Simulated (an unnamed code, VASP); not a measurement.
Li in VASP and in the unnamed code

```xyz
1
Lattice="-1.5547 1.5547 1.2800 1.5547 -1.5547 1.2800 1.5547 1.5547 -1.2800" Properties=species:S:1:pos:R:3 pbc="T T T"
Li    0.0000    0.0000    0.0000
```

Alike in both runs: task relaxation of cell and atoms; functional r2SCAN; k mesh 9 × 9 × 9; occupations fermi-dirac, width 0.0104 eV; no spin polarisation.

|  | VASP | unnamed code |
| --- | --- | --- |
| version | VASP 6.6.1 | unnamed code |
| potentials or method | VASP PAW PBE potentials, release 64 (Li_sv), cutoff 600 eV | PAW plane waves |
| valence electrons in the cell | 3 | 3 |

```csv
,VASP,unnamed code,unnamed code less VASP
"gap on the k mesh at the Fermi level, each at its own relaxed structure (eV)",none,none,-
relaxed volume (Å³/atom),18.80,20.78,+1.970
relaxed cell length with the largest relative difference (Å),2.919,3.014,+0.0956
```

VASP's potentials were made for PBE, not for r2SCAN. A gap of «none» marks a metal or a gap that the smearing closes. One of these differences is far larger than is usual between the two programs; its cause wasn't traced.

Noted on VASP's run: the cutoff is short for stress, so the pressure is rough; the volume moved by over 15 %.
